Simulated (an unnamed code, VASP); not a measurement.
Si: VASP beside the unnamed code

```
Si
1.0
     0.00000    5.43000    5.43000
     5.43000    0.00000    5.43000
     5.43000    5.43000    0.00000
Si
17
Direct
  0.99390 0.99393 0.01743
  0.10984 0.10990 0.15814
  0.02313 0.02317 0.52197
  0.15084 0.15083 0.65111
  0.98510 0.50399 0.00275
  0.11613 0.62334 0.12314
  0.99458 0.51733 0.49378
  0.11054 0.65905 0.60880
  0.50394 0.98513 0.00275
  0.62332 0.11614 0.12313
  0.51733 0.99459 0.49377
  0.65901 0.11058 0.60879
  0.48791 0.48793 0.98743
  0.61294 0.61297 0.11214
  0.50402 0.50407 0.48431
  0.62383 0.62384 0.61563
  0.29639 0.29641 0.79617
```

Alike in both runs: functional PBE; k mesh 2 × 2 × 2; occupations gaussian, width 0.02 eV; no spin polarisation.

The unnamed code relaxed the structure, and its values are those at the end. VASP's run is a single point on that final structure, the one shown.

```csv
,VASP,unnamed code
version,VASP 6.6.1,unnamed code
potentials or method,"VASP PAW PBE potentials, release 64 (Si)","scalar-relativistic, plane waves, PAW"
plane-wave cutoff (eV),520,420
valence electrons in the cell,68,68
```

|  | VASP | unnamed code | unnamed code less VASP |
| --- | --- | --- | --- |
| rms of the force components (eV/Å) | 0.012 | 0.011 | -0.0010 |

The k mesh is coarse, so the values compare programs but aren't converged.

Time and hardware:

- unnamed code: 53 s of wall time on 1 thread of an Arm Neoverse V1, started by `dft run input.yaml --threads 1 --pin off --max-ram 3072MiB --backend cpu --events-out ev --progress --plain --runs-dir out`.

Each time is that of a single run on a host shared with other jobs, which can slow it. The unnamed code's time covers its whole relaxation, of 11 steps. The unnamed code was a development build. These times show the scale of the cost.
